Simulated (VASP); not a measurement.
# MnSi15 (F-43m) in VASP: single point with PBEsol+U

Aim: the single point of MnSi15 with PBEsol+U.

Program: VASP 6.6.1. These are calculated values, not measurements. Logs are shortened: lines on timing, memory, paths and dates and some standing lists are left out, and cuts for length are marked.

## 1. The cell of the first run

The structure is cubic, space group F-43m (No. 216). Conventional cell: a = 10.874 Å, b = 10.874 Å, c = 10.874 Å, α = 90.00°, β = 90.00°, γ = 90.00°. Mn (site symmetry -43m) has 4 Si at 2.43 Å within 3.2 Å. Within 3.1 Å of Si (site symmetry 2mm) lie 4 Si at 2.33 to 2.35 Å. Within 3.1 Å of Si (site symmetry -43m) lie 4 Si at 2.35 Å. Within 3.1 Å of Si (site symmetry 3m) lie 3 Si at 2.33 Å and 1 Mn at 2.43 Å. Within 3.1 Å of Si (site symmetry 3m) lie 4 Si at 2.35 Å.

## 2. Single point, PBEsol+U

File INCAR:

```
SYSTEM = MnSi15
PREC = Accurate
ENCUT = 680
EDIFF = 1E-6
ISMEAR = 0
SIGMA = 0.05
LREAL = Auto
LASPH = .TRUE.
NELM = 200
ALGO = Normal
ISIF = 2
LWAVE = .FALSE.
LCHARG = .FALSE.
LMAXMIX = 4
LDAU = .TRUE.
LDAUTYPE = 2
LDAUL = 2 -1
LDAUU = 3.5 0
LDAUJ = 0 0
LDAUPRINT = 1
GGA = PS
NBANDS = 52
GGA_COMPAT = .FALSE.
```

File KPOINTS:

```
Automatic mesh
0
G
  3 3 3
  0 0 0
```

File POSCAR:

```
MnSi15
1.0
    0.0000000000      5.4370000000      5.4370000000
    5.4370000000      0.0000000000      5.4370000000
    5.4370000000      5.4370000000      0.0000000000
Mn Si
1 15
Direct
    0.0000000000      1.0000000000      1.0000000000
    0.9996156210      0.9996156210      0.5003843790
    0.9996156210      0.5003843790      0.9996156210
    0.9996156210      0.5003843790      0.5003843790
    0.5003843790      0.9996156210      0.9996156210
    0.5003843790      0.9996156210      0.5003843790
    0.5003843790      0.5003843790      0.9996156210
    0.5000000000      0.5000000000      0.5000000000
    0.1288894793      0.1288894793      0.1288894793
    0.1288894793      0.1288894793      0.6133315620
    0.1288894793      0.6133315620      0.1288894793
    0.1256551594      0.6247816135      0.6247816135
    0.6133315620      0.1288894793      0.1288894793
    0.6247816135      0.1256551594      0.6247816135
    0.6247816135      0.6247816135      0.1256551594
    0.6247816135      0.6247816135      0.6247816135
```

Potentials or basis: VASP PAW PBE potentials, release 64 (Mn_sv, Si).

Command:

```console
$ cat potpaw_PBE.64/Mn_sv/POTCAR potpaw_PBE.64/Si/POTCAR > POTCAR
$ mpirun -np 1 vasp_std > vasp.out
```

OUTCAR:

```text
SYSTEM = MnSi15
   PREC = Accurate
   ENCUT = 680
   EDIFF = 1E-6
   ISMEAR = 0
   LREAL = Auto
   LASPH = .TRUE.
   NELM = 200
   ISIF = 2
   GGA = PS

 ion  position               nearest neighbor table
   1  0.000  0.000  0.000-   9 2.43  10 2.43  11 2.43  13 2.43
   2  1.000  1.000  0.500-  10 2.33   9 2.33  12 2.35  14 2.35
   3  1.000  0.500  1.000-  11 2.33   9 2.33  12 2.35  15 2.35
   4  1.000  0.500  0.500-  10 2.33  11 2.33  12 2.35  16 2.35
   5  0.500  1.000  1.000-  13 2.33   9 2.33  14 2.35  15 2.35
   6  0.500  1.000  0.500-  10 2.33  13 2.33  14 2.35  16 2.35
[... 8 lines left out ...]
  15  0.625  0.625  0.126-   8 2.35   7 2.35   3 2.35   5 2.35
  16  0.625  0.625  0.625-   8 2.35   6 2.35   7 2.35   4 2.35

  LATTYP: Found a face centered cubic cell.
 ALAT       =    10.8740000000

  Lattice vectors:

 A1 = (   0.0000000000,   5.4370000000,   5.4370000000)
 A2 = (   5.4370000000,   0.0000000000,   5.4370000000)
 A3 = (   5.4370000000,   5.4370000000,   0.0000000000)

Analysis of symmetry for initial positions (statically):
=====================================================================
 Subroutine PRICEL returns:
 Original cell was already a primitive cell.

 Routine SETGRP: Setting up the symmetry group for a
 face centered cubic supercell.

 Subroutine GETGRP returns: Found 24 space group operations
 (whereof 24 operations were pure point group operations)
 out of a pool of 48 trial point group operations.

The static configuration has the point symmetry T_d .

Analysis of symmetry for dynamics (positions and initial velocities):
=====================================================================
 Subroutine PRICEL returns:
 Original cell was already a primitive cell.

 Routine SETGRP: Setting up the symmetry group for a
 face centered cubic supercell.

 Subroutine GETGRP returns: Found 24 space group operations
 (whereof 24 operations were pure point group operations)
 out of a pool of 48 trial point group operations.

The dynamic configuration has the point symmetry T_d .

 Subroutine INISYM returns: Found 24 space group operations
 (whereof 24 operations are pure point group operations),
 and found     1 'primitive' translations

----------------------------------------------------------------------------------------

                                     Primitive cell

  volume of cell :     321.4460

  direct lattice vectors                    reciprocal lattice vectors
     0.000000000  5.437000000  5.437000000    -0.091962479  0.091962479  0.091962479
     5.437000000  0.000000000  5.437000000     0.091962479 -0.091962479  0.091962479
     5.437000000  5.437000000  0.000000000     0.091962479  0.091962479 -0.091962479

  length of vectors
     7.689079139  7.689079139  7.689079139     0.159283687  0.159283687  0.159283687

  position of ions in fractional coordinates (direct lattice)
     0.000000000  0.000000000  0.000000000
     0.999615621  0.999615621  0.500384379
     0.999615621  0.500384379  0.999615621
     0.999615621  0.500384379  0.500384379
     0.500384379  0.999615621  0.999615621
     0.500384379  0.999615621  0.500384379
[... 8 lines left out ...]
     0.624781613  0.624781613  0.125655159
     0.624781613  0.624781613  0.624781613

  ion indices of the primitive-cell ions
   primitive index   ion index
                 1           1
                 2           2
                 3           3
                 4           4
                 5           5
                 6           6
[... 8 lines left out ...]
                15          15
                16          16

----------------------------------------------------------------------------------------

 KPOINTS: Automatic mesh

Automatic generation of k-mesh.
 Grid dimensions read from file:
 generate k-points for:    3    3    3

 Generating k-lattice:

  Cartesian coordinates                     Fractional coordinates (reciprocal lattice)
    -0.030654160  0.030654160  0.030654160     0.333333333  0.000000000  0.000000000
     0.030654160 -0.030654160  0.030654160     0.000000000  0.333333333  0.000000000
     0.030654160  0.030654160 -0.030654160     0.000000000  0.000000000  0.333333333

  Length of vectors
     0.053094562  0.053094562  0.053094562

  Shift w.r.t. Gamma in fractional coordinates (k-lattice)
     0.000000000  0.000000000  0.000000000

 Subroutine IBZKPT returns following result:
 ===========================================

 Found      4 irreducible k-points:

 Following reciprocal coordinates:
            Coordinates               Weight
  0.000000  0.000000  0.000000      1.000000
  0.333333  0.000000  0.000000      8.000000
  0.333333  0.333333  0.000000      6.000000
 -0.333333  0.333333  0.000000     12.000000
   k-points           NKPTS =      4   k-points in BZ     NKDIM =      4   number of bands    NBANDS=     52
   number of dos      NEDOS =    301   number of ions     NIONS =     16
   total plane-waves  NPLWV = 343000
   dimension x,y,z NGX =    70 NGY =   70 NGZ =   70
   dimension x,y,z NGXF=   140 NGYF=  140 NGZF=  140
   ions per type =               1  15
   NGX,Y,Z   is equivalent  to a cutoff of  15.13, 15.13, 15.13 a.u.
   NGXF,Y,Z  is equivalent  to a cutoff of  30.27, 30.27, 30.27 a.u.
 SYSTEM =  MnSi15
   PREC   = accura    normal or accurate (medium, high low for compatibility)
   ISTART =      0    job   : 0-new  1-cont  2-samecut
   ICHARG =      2    charge: 1-file 2-atom 10-const
   ISPIN  =      1    spin polarized calculation?
   LNONCOLLINEAR =      F non collinear calculations
   LSORBIT =      F    spin-orbit coupling
   LASPH  =      T    aspherical Exc in radial PAW
   ENCUT  =  680.0 eV  49.98 Ry    7.07 a.u.  16.35 16.35 16.35*2*pi/ulx,y,z
   NELM   =    200;   NELMIN=  2; NELMDL= -5     # of ELM steps
   EDIFF  = 0.1E-05   stopping-criterion for ELM
   LREAL  =      T    real-space projection
   EDIFFG = 0.1E-04   stopping-criterion for IOM
   NSW    =      0    number of steps for IOM
   IBRION =     -1    ionic relax: 0-MD 1-quasi-New 2-CG
   NFREE  =      0    steps in history (QN), initial steepest desc. (CG)
   ISIF   =      2    stress and relaxation
   ISYM   =      2    0-nonsym 1-usesym 2-fastsym
   POTIM  = 0.5000    time-step for ionic-motion
   TEBEG  =    0.0;   TEEND  =   0.0 temperature during run
   PSTRESS=    0.0 pullay stress
   NELECT =      75.0000    total number of electrons
   NUPDOWN=      -1.0000    fix difference up-down
   EMIN   =  10.00;   EMAX   =-10.00  energy-range for DOS
   EFERMI =   0.00;   METHOD = LEGACY
   ISMEAR =     0;   SIGMA  =   0.05  broadening in eV -4-tet -1-fermi 0-gaus
   EFERMI_NEDOS =   21; number of points for ismear=-14 and -15
   IALGO  =     38    algorithm
   IMIX   =      4    mixing-type and parameters
     AMIX     =   0.40;   BMIX     =  1.00
     AMIX_MAG =   1.60;   BMIX_MAG =  1.00
  volume/ion in A,a.u.               =      20.09       135.58
  Fermi-wavevector in a.u.,A,eV,Ry     =   1.007842  1.904546 13.820065  1.015746
  Thomas-Fermi vector in A             =   2.140672
   LORBIT       =      0    0 simple, 1 ext, 2 COOP (PROOUT), +10 PAW based schemes
 LDA+U is selected, type is set to LDAUTYPE =  2
   angular momentum for each species LDAUL =     2   -1
   U (eV)           for each species LDAUU =   3.5  0.0
   J (eV)           for each species LDAUJ =   0.0  0.0
   GGA     = PS    functional components
   LHFCALC =     F    Hartree Fock is set to
   AEXX    =    0.0000 exact exchange contribution
   IVDW    =     0    specifies the selected vdW correction
   LEPSILON=     F    determine dielectric tensor
   LRPA    =     F    only Hartree local field effects (RPA)
 non-spin polarized calculation
 Gauss-broadening in eV      SIGMA  =   0.05
  energy-cutoff  :      680.00
  volume of cell :      321.45
 maximum number of plane-waves:     12946
 NGX is ok and might be reduce to    70
   NGX = 33   NGY = 33   NGZ = 33

atom =   1  type =  1  l = 2

 onsite density matrix

spin component  1

  0.4085 -0.0000  0.0000 -0.0000  0.0000
 -0.0000  0.4085 -0.0000 -0.0000 -0.0000
  0.0000 -0.0000  0.5821 -0.0000  0.0000
 -0.0000 -0.0000 -0.0000  0.4085  0.0000
  0.0000 -0.0000  0.0000  0.0000  0.5821

spin component  2

  0.4085 -0.0000  0.0000 -0.0000  0.0000
 -0.0000  0.4085 -0.0000 -0.0000 -0.0000
  0.0000 -0.0000  0.5821 -0.0000  0.0000
 -0.0000 -0.0000 -0.0000  0.4085  0.0000
  0.0000 -0.0000  0.0000  0.0000  0.5821

 occupancies and eigenvectors

  o =  0.4085  v =  1.0000  0.0000  0.0000  0.0000  0.0000  0.0000  0.0000  0.0000  0.0000  0.0000      0.0000  0.0000  0.0000  0.0000  0.0000  0.0000  0.0000  0.0000  0.0000  0.0000
  o =  0.4085  v =  0.0000  0.0000  0.0000  0.0000  0.0000  1.0000  0.0000  0.0000  0.0000  0.0000      0.0000  0.0000  0.0000  0.0000  0.0000  0.0000  0.0000  0.0000  0.0000  0.0000
  o =  0.4085  v =  0.0000  0.8510 -0.0000 -0.5252 -0.0000  0.0000  0.0000  0.0000  0.0000  0.0000      0.0000  0.0000  0.0000  0.0000  0.0000  0.0000  0.0000  0.0000  0.0000  0.0000
  o =  0.4085  v =  0.0000  0.0000  0.0000  0.0000  0.0000  0.0000  0.8510 -0.0000 -0.5252 -0.0000      0.0000  0.0000  0.0000  0.0000  0.0000  0.0000  0.0000  0.0000  0.0000  0.0000
  o =  0.4085  v =  0.0000  0.0000  0.0000  0.0000  0.0000  0.0000 -0.5252  0.0000 -0.8510 -0.0000      0.0000  0.0000  0.0000  0.0000  0.0000  0.0000  0.0000  0.0000  0.0000  0.0000
  o =  0.4085  v =  0.0000 -0.5252  0.0000 -0.8510 -0.0000  0.0000  0.0000  0.0000  0.0000  0.0000      0.0000  0.0000  0.0000  0.0000  0.0000  0.0000  0.0000  0.0000  0.0000  0.0000
  o =  0.5821  v =  0.0000  0.0000  0.0000  0.0000  0.0000  0.0000  0.0000  0.9995  0.0000 -0.0313      0.0000  0.0000  0.0000  0.0000  0.0000  0.0000  0.0000  0.0000  0.0000  0.0000
  o =  0.5821  v =  0.0000  0.0000  0.9995  0.0000 -0.0313  0.0000  0.0000  0.0000  0.0000  0.0000      0.0000  0.0000  0.0000  0.0000  0.0000  0.0000  0.0000  0.0000  0.0000  0.0000
  o =  0.5821  v =  0.0000  0.0000  0.0313 -0.0000  0.9995  0.0000  0.0000  0.0000  0.0000  0.0000      0.0000  0.0000  0.0000  0.0000  0.0000  0.0000  0.0000  0.0000  0.0000  0.0000
  o =  0.5821  v =  0.0000  0.0000  0.0000  0.0000  0.0000  0.0000  0.0000  0.0313 -0.0000  0.9995      0.0000  0.0000  0.0000  0.0000  0.0000  0.0000  0.0000  0.0000  0.0000  0.0000

 number of electron      74.9999990 magnetization

 Free energy of the ion-electron system (eV)
  ---------------------------------------------------
  ext. energy  EPLUGINS =         0.00000000
  ---------------------------------------------------
  free energy    TOTEN  =       -88.32799597 eV

  energy without entropy =      -88.31446441  energy(sigma->0) =      -88.32123019

 E-fermi :   5.4479     XC(G=0):  -9.6031

 val. band max:        5.3635351229   @ k =   0.3333   0.0000   0.0000
 cond. band min:       5.4581748883   @ k =  -0.3333   0.3333   0.0000
 fundamental gap:      0.0946397654
 Fermi energy:         5.4479085058

 k-point     1 :       0.0000    0.0000    0.0000
  band No.  band energies     occupation
      1     -72.6780      2.00000
      2     -41.5727      2.00000
      3     -41.5727      2.00000
      4     -41.5727      2.00000
      5      -6.1299      2.00000
      6      -3.9314      2.00000
[... 41 lines left out ...]
     48       8.1865      0.00000
     49       8.3619      0.00000

 k-point     2 :       0.3333    0.0000    0.0000
  band No.  band energies     occupation
      1     -72.6780      2.00000
      2     -41.5727      2.00000
      3     -41.5727      2.00000
      4     -41.5727      2.00000
      5      -5.7873      2.00000
      6      -4.7731      2.00000
[... 41 lines left out ...]
     48       8.2241      0.00000
     49       8.5699      0.00000

 k-point     3 :       0.3333    0.3333    0.0000
  band No.  band energies     occupation
      1     -72.6780      2.00000
      2     -41.5727      2.00000
      3     -41.5727      2.00000
      4     -41.5727      2.00000
      5      -5.6684      2.00000
      6      -4.3436      2.00000
[... 41 lines left out ...]
     48       8.6331      0.00000
     49       8.6377      0.00000

 k-point     4 :      -0.3333    0.3333    0.0000
  band No.  band energies     occupation
      1     -72.6780      2.00000
      2     -41.5727      2.00000
      3     -41.5727      2.00000
      4     -41.5727      2.00000
      5      -5.2571      2.00000
      6      -4.9737      2.00000
[... 41 lines left out ...]
     48       9.1536      0.00000
     49       9.2283      0.00000
 [bands above 49 left out]

------------------------ aborting loop because EDIFF is reached ----------------------------------------

  FORCE on cell =-STRESS in cart. coord.  units (eV):
  Direction    XX          YY          ZZ          XY          YZ          ZX
  --------------------------------------------------------------------------------------
  -------------------------------------------------------------------------------------
  Total       -1.7318727     -1.7318727     -1.7318727      0.0000000      0.0000000      0.0000000
  in kB       -8.6321414     -8.6321414     -8.6321414      0.0000000      0.0000000      0.0000000
  external PRESSURE =      -8.6321414 kB  Pullay stress =       0.0000000 kB

 VOLUME and BASIS-vectors are now :
 -----------------------------------------------------------------------------
  energy-cutoff  :      680.00
  volume of cell :      321.45
      direct lattice vectors                 reciprocal lattice vectors
     0.000000000  5.437000000  5.437000000    -0.091962479  0.091962479  0.091962479
     5.437000000  0.000000000  5.437000000     0.091962479 -0.091962479  0.091962479
     5.437000000  5.437000000  0.000000000     0.091962479  0.091962479 -0.091962479

 POSITION                                       TOTAL-FORCE (eV/Angst)
 -----------------------------------------------------------------------------------
      0.00000      0.00000      0.00000         0.000000      0.000000      0.000000
      8.15550      8.15550     10.86982         0.000000      0.000000     -0.204065
      8.15550     10.86982      8.15550         0.000000     -0.204065      0.000000
      5.44118      8.15550      8.15550         0.204065      0.000000      0.000000
     10.86982      8.15550      8.15550        -0.204065      0.000000      0.000000
      8.15550      5.44118      8.15550         0.000000      0.204065      0.000000
[... 8 lines left out ...]
      4.08012      4.08012      6.79388         0.013112      0.013112     -0.013112
      6.79388      6.79388      6.79388        -0.013112     -0.013112     -0.013112
 -----------------------------------------------------------------------------------
    total drift:                                0.000000      0.000000     -0.000000

  FREE ENERGIE OF THE ION-ELECTRON SYSTEM (eV)
  ---------------------------------------------------
  free  energy   TOTEN  =       -88.3279959740 eV

  energy  without entropy=      -88.3144644098  energy(sigma->0) =      -88.32123019
```

It took 4.4 min on 1 thread of Intel Xeon Platinum 8559C (Emerald Rapids), shared host; peak memory 0.67 GiB.

What came out:

| Item | Value |
| --- | --- |
| Free energy | -88.3280 eV |
| Pressure | -0.9 GPa |
| Largest force | 1.459 eV/Å |
| Band gap on the k mesh | zero (an odd number of electrons rules out a gap without spin polarisation) |

Forces on the atoms (eV/Å):
```
Mn   0.000  0.000  0.000
Si   0.000  0.000 -0.204
Si   0.000 -0.204  0.000
Si   0.204  0.000  0.000
Si  -0.204  0.000  0.000
Si   0.000  0.204  0.000
Si   0.000  0.000  0.204
Si   0.000  0.000  0.000
Si  -0.842 -0.842 -0.842
Si   0.842  0.842 -0.842
Si   0.842 -0.842  0.842
Si  -0.013  0.013  0.013
Si  -0.842  0.842  0.842
Si   0.013 -0.013  0.013
Si   0.013  0.013 -0.013
Si  -0.013 -0.013 -0.013
```

Eigenvalues of the final occupation matrices:
```
    site  spin  trace               eigenvalues
site 1 d     1   2.39  0.41 0.41 0.41 0.58 0.58
site 1 d     2   2.39  0.41 0.41 0.41 0.58 0.58
```

Caveat: the PAW data sets were made with another functional, which shifts forces and pressure a little; an odd number of electrons without spin polarisation forces a metal; a magnetic or distorted state may lie lower; the run has no spin polarisation; U without spin polarisation on a metal has little footing; the U is typed as a test and isn't derived for this compound.

The gap in the log of VASP goes by the Fermi energy; the results here count the filled bands.